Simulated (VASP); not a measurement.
# Re (Pm-3m) in VASP: relaxation of cell and atoms with PBEsol

Aim: the relaxation of cell and atoms of Re with PBEsol.

Program: VASP 6.6.1. These are calculated values, not measurements. Logs are shortened: lines on timing, memory, paths and dates and some standing lists are left out, and cuts for length are marked.

## 1. The cell of the first run

Symmetry: Pm-3m, No. 221, cubic system. The conventional cell has a = 2.530 Å, b = 2.530 Å, c = 2.530 Å, α = 90.00°, β = 90.00°, γ = 90.00°. Re (site symmetry m-3m) has 6 Re at 2.53 Å within 3.3 Å.

This isn't the form of Re at room conditions, which is hcp.

## 2. Relaxation of cell and atoms, PBEsol, target pressure 60 GPa, at which the enthalpy is minimised

INCAR

```
SYSTEM = Re
PREC = Accurate
ENCUT = 500
EDIFF = 1E-7
ISMEAR = -1
SIGMA = 0.1
LREAL = .False.
LASPH = .True.
NELM = 300
ALGO = All
ISIF = 3
LWAVE = .False.
LCHARG = .False.
GGA = PS
IBRION = 2
NSW = 80
EDIFFG = -0.02
PSTRESS = 600.0
GGA_COMPAT = .False.
NELMIN = 4
ISEARCH = 1
KPAR = 4
```

KPOINTS

```
regular mesh
0
Gamma
  16 16 16
  0 0 0
```

POSCAR

```
Re
1.0
    2.5300000000      0.0000000000      0.0000000000
    0.0000000000      2.5300000000      0.0000000000
    0.0000000000      0.0000000000      2.5300000000
Re
1
Direct
    0.0000000000      0.0000000000      0.0000000000
```

Potentials or basis: VASP PAW PBE potentials, release 64 (Re).

On the command line:

```console
$ cat potpaw_PBE.64/Re/POTCAR > POTCAR
$ mpirun -np 4 vasp_std > vasp.out
```

OUTCAR:

```text
SYSTEM = Re
   PREC = Accurate
   ENCUT = 500
   EDIFF = 1E-7
   ISMEAR = -1
   LREAL = .False.
   LASPH = .True.
   NELM = 300
   ISIF = 3
   GGA = PS
   IBRION = 2
   NSW = 80
   EDIFFG = -0.02
   PSTRESS = 600.0
   NELMIN = 4

 ion  position               nearest neighbor table
   1  0.000  0.000  0.000-

  LATTYP: Found a simple cubic cell.
 ALAT       =     2.5300000000

  Lattice vectors:

 A1 = (   2.5300000000,   0.0000000000,   0.0000000000)
 A2 = (   0.0000000000,   2.5300000000,   0.0000000000)
 A3 = (   0.0000000000,   0.0000000000,   2.5300000000)

Analysis of symmetry for initial positions (statically):
=====================================================================
 Subroutine PRICEL returns:
 Original cell was already a primitive cell.

 Routine SETGRP: Setting up the symmetry group for a
 simple cubic supercell.

 Subroutine GETGRP returns: Found 48 space group operations
 (whereof 48 operations were pure point group operations)
 out of a pool of 48 trial point group operations.

The static configuration has the point symmetry O_h .

Analysis of symmetry for dynamics (positions and initial velocities):
=====================================================================
 Subroutine PRICEL returns:
 Original cell was already a primitive cell.

 Routine SETGRP: Setting up the symmetry group for a
 simple cubic supercell.

 Subroutine GETGRP returns: Found 48 space group operations
 (whereof 48 operations were pure point group operations)
 out of a pool of 48 trial point group operations.

The dynamic configuration has the point symmetry O_h .

 Subroutine INISYM returns: Found 48 space group operations
 (whereof 48 operations are pure point group operations),
 and found     1 'primitive' translations

----------------------------------------------------------------------------------------

                                     Primitive cell

  volume of cell :      16.1943

  direct lattice vectors                    reciprocal lattice vectors
     2.530000000  0.000000000  0.000000000     0.395256917  0.000000000  0.000000000
     0.000000000  2.530000000  0.000000000     0.000000000  0.395256917  0.000000000
     0.000000000  0.000000000  2.530000000     0.000000000  0.000000000  0.395256917

  length of vectors
     2.530000000  2.530000000  2.530000000     0.395256917  0.395256917  0.395256917

  position of ions in fractional coordinates (direct lattice)
     0.000000000  0.000000000  0.000000000

  ion indices of the primitive-cell ions
[... 88 lines left out ...]
   EFERMI =   0.00;   METHOD = LEGACY
   ISMEAR =    -1;   SIGMA  =   0.10  broadening in eV -4-tet -1-fermi 0-gaus
   EFERMI_NEDOS =   21; number of points for ismear=-14 and -15
   IALGO  =     58    algorithm
   IMIX   =      4    mixing-type and parameters
     AMIX     =   0.40;   BMIX     =  1.00
     AMIX_MAG =   1.60;   BMIX_MAG =  1.00
  volume/ion in A,a.u.               =      16.19       109.28
  Fermi-wavevector in a.u.,A,eV,Ry     =   1.237809  2.339120 20.846456  1.532171
  Thomas-Fermi vector in A             =   2.372361
   LORBIT       =      0    0 simple, 1 ext, 2 COOP (PROOUT), +10 PAW based schemes
   GGA     = PS    functional components
   LHFCALC =     F    Hartree Fock is set to
   AEXX    =    0.0000 exact exchange contribution
   IVDW    =     0    specifies the selected vdW correction
   LEPSILON=     F    determine dielectric tensor
   LRPA    =     F    only Hartree local field effects (RPA)
 conjugate gradient relaxation of ions
 non-spin polarized calculation
  energy-cutoff  :      500.00
  volume of cell :       16.19
 maximum number of plane-waves:       437
   NGX =  9   NGY =  9   NGZ =  9

--------------------------------------- Ionic step        1  -------------------------------------------

 number of electron       6.9999998 magnetization

 Free energy of the ion-electron system (eV)
  ---------------------------------------------------
  ext. energy  EPLUGINS =         0.00000000
  ---------------------------------------------------
  free energy    TOTEN  =       -11.93290525 eV

  energy without entropy =      -11.89075787  energy(sigma->0) =      -11.91183156

------------------------ aborting loop because EDIFF is reached ----------------------------------------

  FORCE on cell =-STRESS in cart. coord.  units (eV):
  Direction    XX          YY          ZZ          XY          YZ          ZX
  --------------------------------------------------------------------------------------
  -------------------------------------------------------------------------------------
  Total        0.8000644      0.8000644      0.8000644      0.0000000      0.0000000      0.0000000
  in kB       79.1541985     79.1541985     79.1541985      0.0000000      0.0000000      0.0000000
  external PRESSURE =    -520.8458015 kB  Pullay stress =     600.0000000 kB
[... 24 lines left out ...]
--------------------------------------- Ionic step        2  -------------------------------------------

 number of electron       7.0000000 magnetization

 E-fermi :  22.2034     XC(G=0): -18.3121

 val. band max:       22.1634323707   @ k =   0.5000   0.3750   0.0000
 cond. band min:      22.2571411885   @ k =   0.3750   0.2500   0.2500
 fundamental gap:      0.0937088178
 Fermi energy:        22.2033813554

 k-point     1 :       0.0000    0.0000    0.0000
  band No.  band energies     occupation
      1       6.0200      2.00000
      2       6.0200      2.00000
      3       8.2745      2.00000
      4      34.1574      0.00000
      5      34.1574      0.00000
      6      34.1574      0.00000
      7      44.8464      0.00000
[... 299 lines left out ...]
  energy  without entropy=      -11.7296678175  energy(sigma->0) =      -11.74996629

  enthalpy is  TOTEN    =        -6.1607182200 eV   P V=        5.6095465437

[... ionic steps 4 to 12 ...]

--------------------------------------- Ionic step       13  -------------------------------------------

 number of electron       6.9999998 magnetization

------------------------ aborting loop because EDIFF is reached ----------------------------------------
[... 69 lines left out ...]
--------------------------------------- Ionic step       15  -------------------------------------------

 number of electron       6.9999998 magnetization

 Free energy of the ion-electron system (eV)
  ---------------------------------------------------
  ext. energy  EPLUGINS =         0.00000000
  ---------------------------------------------------
  free energy    TOTEN  =       -11.55333999 eV

  energy without entropy =      -11.51457460  energy(sigma->0) =      -11.53395730

 E-fermi :   8.7888     XC(G=0): -13.8365

 val. band max:        8.7855530651   @ k =   0.5000   0.1875   0.0000
 cond. band min:       8.7958138176   @ k =   0.3125   0.1875   0.0625
 fundamental gap:      0.0102607525
 Fermi energy:         8.7888490330

 k-point     1 :       0.0000    0.0000    0.0000
  band No.  band energies     occupation
      1      -1.7673      2.00000
      2       2.0168      2.00000
      3       2.0168      2.00000
      4      13.3585      0.00000
      5      13.3585      0.00000
      6      13.3585      0.00000
      7      25.6900      0.00000
[... 262 lines left out ...]
  energy  without entropy=      -11.5145752399  energy(sigma->0) =      -11.53395762

  enthalpy is  TOTEN    =        -6.2149689458 eV   P V=        5.3383710466

 reached required accuracy - stopping structural energy minimisation
```

CONTCAR:

```text
Re
   1.00000000000000
     2.4246889288230493    0.0000000000000000   -0.0000000000000000
    -0.0000000000000000    2.4246889288230493   -0.0000000000000000
     0.0000000000000000   -0.0000000000000000    2.4246889288230489
  Re
     1
Direct
     1.0000000000000000    0.0000000000000000    1.0000000000000000

  0.00000000E+00  0.00000000E+00  0.00000000E+00
```

Run time: 2.3 min. Hardware: 4 MPI ranks of Intel Xeon Platinum 8259CL at 2.50GHz (Skylake/Cascade Lake), shared host; peak memory 0.16 GiB.

Results:

```
Free energy                                                : -11.5533 eV
Relaxed volume                                             : 14.26 Å³/atom
Relaxed cell                                               : a = 2.425 Å, b = 2.425 Å, c = 2.425 Å, α = 90.00°, β = 90.00°, γ = 90.00°
Space group after relaxing (to 0.1 Å)                      : Pm-3m (No. 221)
Energy change on relaxing (the run minimises the enthalpy) : +379.6 meV/atom
Ionic steps                                                : 15
Pressure after relaxing                                    : 60.1 GPa
Band gap on the k mesh                                     : zero (an odd number of electrons rules out a gap without spin polarisation)
```

Step by step:
```
step  energy change (eV)  largest force (eV/Å)  pressure (GPa)  volume (Å³)
   1              0.0000                0.0000            7.92        16.19
   2             22.1543                0.0000         1451.46         6.72
   3              0.1626                0.0000           36.82        14.98
   4              0.2614                0.0000           48.16        14.61
   5              0.3824                0.0000           60.36        14.25
   6              0.3685                0.0000           59.02        14.28
   7              0.3694                0.0000           59.11        14.28
   8              0.3722                0.0000           59.37        14.27
   9              0.3723                0.0000           59.40        14.27
  10              0.3724                0.0000           59.40        14.27
  11              0.3726                0.0000           59.44        14.27
  12              0.3731                0.0000           59.46        14.27
  13              0.3740                0.0000           59.55        14.27
  14              0.3758                0.0000           59.72        14.26
  15              0.3796                0.0000           60.09        14.26
```

Final structure:
```cif
data_structure
_symmetry_space_group_name_H-M 'P 1'
_symmetry_Int_Tables_number 1
_cell_length_a 2.4247
_cell_length_b 2.4247
_cell_length_c 2.4247
_cell_angle_alpha 90.000
_cell_angle_beta 90.000
_cell_angle_gamma 90.000
_cell_volume 14.26
loop_
_atom_site_label
_atom_site_type_symbol
_atom_site_fract_x
_atom_site_fract_y
_atom_site_fract_z
_atom_site_occupancy
Re1 Re 0.00000 0.00000 0.00000 1
```

Levels at points of the mesh, in eV from the Fermi level:
```tsv
k point	band 1	band 2	band 3	band 4	band 5	band 6	band 7
(0.00, 0.00, 0.00)	-10.56	-6.77	-6.77	4.57	4.57	4.57	16.90
(0.50, 0.00, 0.00)	-6.72	-5.58	-1.26	-0.29	-0.29	5.10	10.66
(0.50, 0.50, 0.00)	-8.26	-4.59	0.70	0.70	5.49	5.49	8.03
(0.50, 0.50, 0.50)	-6.25	-6.25	-6.25	7.23	8.41	8.41	14.18
```

Caveat: the cell is relaxed towards a set pressure, so the run minimises the enthalpy, not the energy; the PAW data sets were made with another functional, which shifts forces and pressure a little; spin-orbit coupling is left out, which moves the levels of the heavy elements.
